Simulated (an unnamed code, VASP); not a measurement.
## BaCaP3: VASP beside the unnamed code

Contents of INCAR:

```
  PREC = Accurate
  ENCUT = 600
  EDIFF = 1E-6
  ISMEAR = 0
  SIGMA = 0.1
  LREAL = False
  LASPH = True
  NELM = 100
  ALGO = Normal
  ISIF = 3
  LWAVE = False
  LCHARG = False
  GGA = PE
  IBRION = 2
  NSW = 90
  EDIFFG = -0.04
```

File KPOINTS:

```
Automatic mesh
0
Gamma
  3 3 4
```

File POSCAR:

```
BaCaP3
1.0
    6.8610216535      0.0000000000      0.0000000000
   -3.4305108268      5.9418190479      0.0000000000
    0.0000000000      0.0000000000      5.8617254269
Ba Ca P
2 2 6
Direct
    0.3333333333      0.6666666667      0.7500000000
    0.6666666667      0.3333333333      0.2500000000
    0.0000000000      0.0000000000      0.5000000000
    0.0000000000      0.0000000000      0.0000000000
    0.1460000000      0.2919999999      0.2500000000
    0.8540000000      0.1460000000      0.7500000000
    0.8540000000      0.7080000001      0.7500000000
    0.1460000000      0.8540000000      0.2500000000
    0.7080000001      0.8540000000      0.2500000000
    0.2919999999      0.1460000000      0.7500000000
```

Input for the unnamed code:

```yaml
crystal:
  lattice:
    - [6.8610216535, 0.0, 0.0]
    - [-3.4305108268, 5.9418190479, 0.0]
    - [0.0, 0.0, 5.8617254269]
  atoms:
    - { symbol: Ba, position: [0.3333333333, 0.6666666667, 0.75] }
    - { symbol: Ba, position: [0.6666666667, 0.3333333333, 0.25] }
    - { symbol: Ca, position: [0.0, 0.0, 0.5] }
    - { symbol: Ca, position: [0.0, 0.0, 0.0] }
    - { symbol: P, position: [0.146, 0.2919999999, 0.25] }
    - { symbol: P, position: [0.854, 0.146, 0.75] }
    - { symbol: P, position: [0.854, 0.7080000001, 0.75] }
    - { symbol: P, position: [0.146, 0.854, 0.25] }
    - { symbol: P, position: [0.7080000001, 0.854, 0.25] }
    - { symbol: P, position: [0.2919999999, 0.146, 0.75] }
basis:
  ecutwfc: 420
kpoints:
  mp_grid: { grid: [3, 3, 4] }
hamiltonian:
  xc: pbe
scf:
  occupations: { method: gaussian, width: 0.1 }
  lower_state_search: "off"
output:
  forces: true
  stress: true
  eigenvalues: true
relax:
  adjacent_minimum: "off"
  f_tol: 0.04
  max_steps: 70
  cell: { stress_tol: 0.4 }
```

Alike in both runs: task relaxation of cell and atoms; functional PBE; k mesh 3 × 3 × 4; occupations gaussian, width 0.1 eV; no spin polarisation.

|  | VASP | unnamed code |
| --- | --- | --- |
| version | VASP 6.6.1 | unnamed code |
| potentials or method | VASP PAW PBE potentials, release 64 (Ba_sv, Ca_sv, P) | scalar-relativistic, plane waves, PAW |
| plane-wave cutoff (eV) | 600 | 420 |
| valence electrons in the cell | 70 | 70 |

```tsv
	VASP	unnamed code	unnamed code less VASP
gap on the k mesh at the Fermi level, each at its own relaxed structure (eV)	none	none	-
relaxed volume (Å³/atom)	24.07	23.81	-0.266
relaxed length of the cell vector where the two differ most in proportion (Å)	6.684	6.641	-0.0427
```

A gap of «none» marks a metal or a gap that the smearing closes.

Neither program's run includes spin-orbit coupling.

Cost of the runs:

|  | VASP | unnamed code |
| --- | --- | --- |
| wall time | not given | 133 s |
| run on | 1 core | 1 thread |
| processor | AMD EPYC 9R45 (Zen 5) | Arm Neoverse V1 |
| launch command | `mpirun -np 1 vasp_std > vasp.out` | `dft run input.yaml --threads 1 --pin off --max-ram 2560MiB --backend cpu --events-out ev --progress --plain --runs-dir out` |

Each time is that of a single run on a host shared with other jobs, which can slow it. The unnamed code's time covers its whole relaxation, of 11 steps. The unnamed code was a development build. These times show the scale of the cost.
